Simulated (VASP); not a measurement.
# Ga2PN (P-4m2) in VASP: further runs, part 2 of 2

VASP 6.6.1.

### 4 Single point, PBE

INCAR reads:

```
  PREC = Accurate
  ENCUT = 600
  EDIFF = 1E-6
  ISMEAR = 0
  SIGMA = 0.15
  LREAL = F
  LASPH = T
  NELM = 120
  ALGO = Normal
  ISIF = 2
  LWAVE = F
  LCHARG = T
  GGA = PE
  LELF = T
  LVHAR = T
  NBANDS = 46
  GGA_COMPAT = F
```

KPOINTS reads:

```
Automatic mesh
0
Gamma
  3 3 2
```

POSCAR reads:

```
Ga2PN
1.0
    3.6315345943      0.0000000000      0.0000000000
    0.0000000000      3.6315345943      0.0000000000
    0.0000000000      0.0000000000      9.6104817057
Ga P N
4 2 2
Direct
    0.5000000000      0.5000000000      0.2970597072
    0.5000000000      0.5000000000      0.7029402928
    0.0000000000      0.0000000000      0.5000000000
    0.0000000000      0.0000000000      0.0000000000
    0.5000000000      0.0000000000      0.8518370282
    0.0000000000      0.5000000000      0.1481629718
    0.5000000000      0.0000000000      0.4020869236
    0.0000000000      0.5000000000      0.5979130764
```

Potentials or basis: VASP PAW PBE potentials, release 64 (Ga_d, P, N).

On the command line:

```bash
> cat potpaw_PBE.64/Ga_d/POTCAR potpaw_PBE.64/P/POTCAR potpaw_PBE.64/N/POTCAR > POTCAR
> mpirun -np 1 vasp_std > vasp.out
```

OUTCAR:

```text
PREC = Accurate
   ENCUT = 600
   EDIFF = 1E-6
   ISMEAR = 0
   LREAL = F
   LASPH = T
   NELM = 120
   ISIF = 2
   GGA = PE

 ion  position               nearest neighbor table
   1  0.500  0.500  0.297-   7 2.08   7 2.08   6 2.31   6 2.31
   2  0.500  0.500  0.703-   8 2.08   8 2.08   5 2.31   5 2.31
   3  0.000  0.000  0.500-   7 2.05   8 2.05   8 2.05   7 2.05
   4  0.000  0.000  0.000-   5 2.31   6 2.31   6 2.31   5 2.31
   5  0.500  0.000  0.852-   4 2.31   4 2.31   2 2.31   2 2.31
   6  0.000  0.500  0.148-   4 2.31   4 2.31   1 2.31   1 2.31
   7  0.500  0.000  0.402-   3 2.05   3 2.05   1 2.08   1 2.08
   8  0.000  0.500  0.598-   3 2.05   3 2.05   2 2.08   2 2.08

  LATTYP: Found a simple tetragonal cell.
 ALAT       =     3.6315345943
 C/A-ratio  =     2.6463968485

  Lattice vectors:

 A1 = (   3.6315345943,   0.0000000000,   0.0000000000)
 A2 = (   0.0000000000,   3.6315345943,   0.0000000000)
 A3 = (   0.0000000000,   0.0000000000,   9.6104817057)

Analysis of symmetry for initial positions (statically):
=====================================================================
[... 173 lines left out ...]
 k-point     1 :       0.0000    0.0000    0.0000
  band No.  band energies     occupation
      1     -10.4921      2.00000
      2     -10.2544      2.00000
      3      -9.4185      2.00000
      4      -9.3915      2.00000
      5      -9.3915      2.00000
      6      -9.3479      2.00000
[... 283 lines left out ...]
     45      11.7753      0.00000
     46      12.3680      0.00000

------------------------ aborting loop because EDIFF is reached ----------------------------------------

  FORCE on cell =-STRESS in cart. coord.  units (eV):
  Direction    XX          YY          ZZ          XY          YZ          ZX
  --------------------------------------------------------------------------------------
  -------------------------------------------------------------------------------------
  Total        0.1098161      0.1098161      0.4904002      0.0000000      0.0000000      0.0000000
  in kB        1.3881972      1.3881972      6.1992007      0.0000000      0.0000000      0.0000000
  external PRESSURE =       2.9918650 kB  Pullay stress =       0.0000000 kB

 VOLUME and BASIS-vectors are now :
 -----------------------------------------------------------------------------
  energy-cutoff  :      600.00
  volume of cell :      126.74
      direct lattice vectors                 reciprocal lattice vectors
     3.631534594  0.000000000  0.000000000     0.275365682  0.000000000  0.000000000
     0.000000000  3.631534594  0.000000000     0.000000000  0.275365682  0.000000000
     0.000000000  0.000000000  9.610481706     0.000000000  0.000000000  0.104053057

 POSITION                                       TOTAL-FORCE (eV/Angst)
 -----------------------------------------------------------------------------------
      1.81577      1.81577      2.85489         0.000000     -0.000000      0.035828
      1.81577      1.81577      6.75559         0.000000     -0.000000     -0.035828
      0.00000      0.00000      4.80524         0.000000      0.000000      0.000000
      0.00000      0.00000      0.00000        -0.000000      0.000000      0.000000
      1.81577      0.00000      8.18656         0.000000      0.000000     -0.014138
      0.00000      1.81577      1.42392         0.000000      0.000000      0.014138
      1.81577      0.00000      3.86425         0.000000      0.000000      0.067056
      0.00000      1.81577      5.74623        -0.000000      0.000000     -0.067056
 -----------------------------------------------------------------------------------
    total drift:                                0.000000      0.000000      0.000000

  FREE ENERGIE OF THE ION-ELECTRON SYSTEM (eV)
  ---------------------------------------------------
  free  energy   TOTEN  =       -40.4816033010 eV

  energy  without entropy=      -40.4814725188  energy(sigma->0) =      -40.48153791
```

stdout:

```text
POSCAR found type information on POSCAR GaP N
 POSCAR found :  3 types and       8 ions
 scaLAPACK will be used
 LDA part: xc-table for (Slater+PW92), standard interpolation
 POSCAR, INCAR and KPOINTS ok, starting setup
 FFT: planning ... GRIDC
 FFT: planning ... GRID_SOFT
 FFT: planning ... GRID
 WAVECAR not read
 entering main loop
```

Run time: 72 s. Hardware: 1 thread of Intel Xeon 8481C, shared host; peak memory 0.27 GiB.

Results:

```yaml
Free_energy: -40.4816 eV
Pressure: 0.3 GPa
Largest_force: 0.067 eV/Å
Band_gap_on_the_k_mesh: 0.65 eV
```

Forces on the atoms (eV/Å):
```
Ga   0.000  0.000  0.036
Ga   0.000  0.000 -0.036
Ga   0.000  0.000  0.000
Ga   0.000  0.000  0.000
P    0.000  0.000 -0.014
P    0.000  0.000  0.014
N    0.000  0.000  0.067
N    0.000  0.000 -0.067
```

Caveat: the k points lie up to 0.58 Å⁻¹ apart; semilocal functionals underestimate gaps, and a narrow one can read as zero.

### 5 The runs side by side

| cell | k mesh | gap on the mesh (eV) | pressure (GPa) | largest force (eV/Å) |
| --- | --- | --- | --- | --- |
| a = 3.583, b = 3.583, c = 4.995 Å, 4 atoms, atomic positions A | 4 × 4 × 3 | none | -0.3 | 0.03 |
| a = 3.570, b = 3.570, c = 5.011 Å, 4 atoms, atomic positions B | 4 × 4 × 3 | none | 0.1 | 0.02 |
| a = 3.632, b = 3.632, c = 9.610 Å, 8 atoms, atomic positions C | 3 × 3 × 2 | 0.65 | 0.3 | 0.07 |

Alike in all rows: task single point; level PBE; potentials or basis VASP PAW PBE potentials, release 64 (Ga_d, P, N); no spin polarisation; cutoff (eV) 600; smearing gaussian 0.15 eV.

Caveats: all runs use coarse meshes; semilocal functionals underestimate gaps, and a narrow one can read as zero.

Absolute energies hang on the potentials; compare differences alone.
